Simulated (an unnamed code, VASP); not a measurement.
**YCuF4: VASP beside the unnamed code**

File POSCAR:

```
YCuF4
1.0
   -2.6816097077      2.6816097077      2.5355149805
    2.6816097077     -2.6816097077      2.5355149805
    2.6816097077      2.6816097077     -2.5355149805
Y Cu F
1 1 4
Direct
    0.0000000000      0.0000000000      0.0000000000
    0.7500000000      0.2500000000      0.5000000000
    0.1164214860      0.5459030576      1.0187537422
    0.5271493153      0.0976677437     -0.0187537422
    0.9023322563      0.8835785140      0.4294815716
    0.4540969424      0.4728506847      0.5705184284
```

File INCAR.step1:

```
  ALGO = Normal
  EDIFF = 1E-5
  ENCUT = 660
  GGA = PE
  GGA_COMPAT = F
  ISMEAR = -1
  LASPH = T
  LCHARG = F
  LREAL = F
  LWAVE = T
  NBANDS = 34
  NELM = 120
  PREC = Accurate
  SIGMA = 0.03
```

The input INCAR.step2:

```
  ALGO = Normal
  BPARAM = 11.95
  CPARAM = 0.0093
  EDIFF = 1E-6
  ENCUT = 660
  GGA_COMPAT = F
  ISIF = 2
  ISMEAR = -1
  ISTART = 1
  IVDW_NL = 2
  LASPH = T
  LCHARG = F
  LMIXTAU = T
  LREAL = F
  LUSE_VDW = T
  LWAVE = F
  METAGGA = R2SCAN
  NBANDS = 34
  NELM = 120
  PREC = Accurate
  SIGMA = 0.03
```

File KPOINTS:

```
k-points
0
Gamma
  8 8 8
```

Input for the unnamed code:

```yaml
crystal:
  lattice:
    - [-2.6816097077, 2.6816097077, 2.5355149805]
    - [2.6816097077, -2.6816097077, 2.5355149805]
    - [2.6816097077, 2.6816097077, -2.5355149805]
  atoms:
    - { symbol: "Y", position: [0.0, 0.0, 0.0] }
    - { symbol: Cu, position: [0.75, 0.25, 0.5] }
    - { symbol: F, position: [0.116421486, 0.5459030576, 1.0187537422] }
    - { symbol: F, position: [0.5271493153, 0.0976677437, -0.0187537422] }
    - { symbol: F, position: [0.9023322563, 0.883578514, 0.4294815716] }
    - { symbol: F, position: [0.4540969424, 0.4728506847, 0.5705184284] }
kpoints:
  mp_grid: { grid: [8, 8, 8] }
  band_path:
    path:
      - [0.0, 0.0, 0.0]
      - [0.0, 0.0, 0.5]
      - [-0.5, 0.5, 0.5]
      - [0.4735019065, 0.4735019065, -0.4735019065]
      - [-0.4735019065, 0.5264980935, 0.4735019065]
      - [0.25, 0.25, 0.25]
      - [0.0, 0.5, 0.0]
    npoints: 1
hamiltonian:
  xc: r2scan
  dispersion: rvv10
scf:
  occupations: { method: fermi_dirac, width: 0.03 }
  n_extra_bands: 5
output:
  forces: true
  stress: true
  eigenvalues: true
```

Alike in both runs: task single point; functional r2SCAN; dispersion rVV10; k mesh 8 × 8 × 8; occupations fermi-dirac, width 0.03 eV; no spin polarisation.

```csv
,VASP,unnamed code
version,VASP 6.6.1,unnamed code
potentials or method,"VASP PAW PBE potentials, release 64 (Y_sv, Cu, F)","plane waves, PAW"
plane-wave cutoff (eV),660,500
valence electrons in the cell,50,58
```

```tsv
	VASP	unnamed code	unnamed code less VASP
gap on the k mesh at the Fermi level (eV)	1.72	1.75	+0.024
pressure (GPa)	0.0	0.0	-0.02
traceless stress, the component that is largest in VASP (GPa)	-0.35	0.00	+0.345
rms of the force components (eV/Å)	0.021	0.005	-0.0157
```

VASP's potentials were made for PBE, not for r2SCAN. Atom by atom the forces differ by 0.026 eV/Å (rms over components). VASP's potentials hold 50 valence electrons a cell and the unnamed code's 58, so a difference there can come from the potentials and not from the codes.

How long it took:

- unnamed code: 37 s of wall time on 2 threads of an Arm Neoverse V2, started by `dft run input.yaml --threads 2 --pin off --max-ram 2211MiB --backend cpu --events-out ev --progress --plain --runs-dir out`.

Each time is that of a single run on a shared host, so it is rough. A run may also have computed things that aren't shown. The unnamed code was a development build. These times show the scale of the cost.
